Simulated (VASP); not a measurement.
Write the native input for VASP 6.6.1 that does the following.

```
Task                   : single point
Functional             : PBE
Potentials or basis    : VASP PAW PBE potentials, release 64 (Sb, Mo_sv)
Cutoff                 : 500 eV
k mesh                 : 4 × 4 × 4
Occupations            : gaussian, width 0.1 eV
Spin                   : no spin polarisation
Dipole correction      : no
Further INCAR settings : ALGO = Normal; EDIFF = 1e-06; NBANDS = 32
```

The structure of SbMo3 lies in POSCAR:

```
SbMo3
1.0
    0.0000000000      3.4525174514      3.4525174514
    3.4525174514      0.0000000000      3.4525174514
    3.4525174514      3.4525174514      0.0000000000
Sb Mo
1 3
Direct
    0.0000000000      0.0000000000      0.0000000000
    0.5000000000      0.5000000000      0.5000000000
    0.2500000000      0.2500000000      0.2500000000
    0.7500000000      0.7500000000      0.7500000000
```

These files were run (other wordings do the same):

INCAR

```
SYSTEM = SbMo3
PREC = Accurate ; ENCUT = 500
EDIFF = 1E-6 ; ISMEAR = 0
SIGMA = 0.1 ; LREAL = .False.
LASPH = .True. ; NELM = 120
ALGO = Normal ; ISIF = 2
LWAVE = .False. ; LCHARG = .False.
GGA = PE ; NBANDS = 32
GGA_COMPAT = .False.
```

KPOINTS

```
regular mesh
0
Gamma
  4 4 4
  0 0 0
```

Potentials or basis: VASP PAW PBE potentials, release 64 (Sb, Mo_sv).

Command:

```console
$ cat potpaw_PBE.64/Sb/POTCAR potpaw_PBE.64/Mo_sv/POTCAR > POTCAR
$ mpirun -np 1 vasp_std > vasp.out
```

It gave:

```yaml
Pressure: -26.3 GPa
Band_gap_on_the_k_mesh: zero (an odd number of electrons rules out a gap without spin polarisation)
```

Caveat: the k points lie up to 0.39 Å⁻¹ apart, too coarse for converged energies and pressures of a metal; spin-orbit coupling is left out, which moves the levels of the heavy elements.

Wall time 30 s on 1 thread of Intel Xeon 8481C (shared host), peak memory 0.21 GiB.
